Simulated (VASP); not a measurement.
Si:

```
Si
1.0
     0.00000    2.71547    2.71547
     2.71547    0.00000    2.71547
     2.71547    2.71547    0.00000
Si
2
Cartesian
  0.0000 0.0000 0.0000
  1.3577 1.3577 1.3577
```

```yaml
Program: VASP 6.6.1
Task: relaxation of cell and atoms
Functional: PBE
Potentials_or_basis: VASP PAW PBE potentials, release 64 (Si)
Cutoff: 500 eV
k_mesh: 10 × 10 × 10
Occupations: gaussian, width 0.02 eV
Spin: no spin polarisation
```

At the start: pressure 1.9 GPa; volume 20.02 Å³/atom.

**Question.** Where does the relaxation end?

**Answer.** Over 3 steps the energy falls by 2.5 meV/atom and the volume is 20.44 Å³/atom (+2.1 %); space group Fd-3m (No. 227, to 0.1 Å) before and after.

Step by step:
```
step  energy change (eV)  largest force (eV/Å)  pressure (GPa)  volume (Å³)
   1              0.0000                0.0000            1.93        40.05
   2             -0.0027                0.0000           -1.20        41.46
   3             -0.0049                0.0000            0.01        40.88
```

Final structure:
```yaml
crystal:
  lattice:
    - [0.00000, 2.73423, 2.73423]
    - [2.73423, 0.00000, 2.73423]
    - [2.73423, 2.73423, 0.00000]
  atoms:
    - { symbol: Si, position: [0.00000, 0.00000, 0.00000] }
    - { symbol: Si, position: [0.25000, 0.25000, 0.25000] }
```

The PBE cell relaxation behind this (2 atoms in its input) took 56 s of wall time on one MPI rank of Intel Xeon (Emerald Rapids). Command: `mpirun -np 1 vasp_std > vasp.out`. The host was shared with other jobs.
